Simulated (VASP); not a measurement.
GaAs, 2 atoms in the cell. The cell holds a slab with vacuum, 2 atoms: a = 4.118 Å, b = 4.118 Å, c = 28.000 Å, α = 90.00°, β = 90.00°, γ = 120.00°. 

```yaml
Program: VASP 6.6.1
Task: single point
Functional: PBE
Potentials_or_basis: VASP PAW PBE potentials, release 64 (Ga_d, As)
Cutoff: 400 eV
k_mesh: 9 × 9 × 1
Occupations: gaussian, width 0.02 eV
Spin: no spin polarisation
Dipole_correction: yes
Further_INCAR_settings: ALGO = Normal; EDIFF = 1e-06; NBANDS = 16; NELMDL = -8
```

Potentials or basis: VASP PAW PBE potentials, release 64 (Ga_d, As).

Run with:

```bash
$ cat potpaw_PBE.64/Ga_d/POTCAR potpaw_PBE.64/As/POTCAR > POTCAR
$ mpirun -np 1 vasp_std > vasp.out
```

Hardware: 1 thread of Intel Xeon 8481C (shared host).

**Question.** Estimate the wall time of this run.

**Answer.** Wall time 110 s on 1 thread of Intel Xeon 8481C, on a shared host, peak memory 0.4 GiB. Counts: scf iterations 25, k points 12.
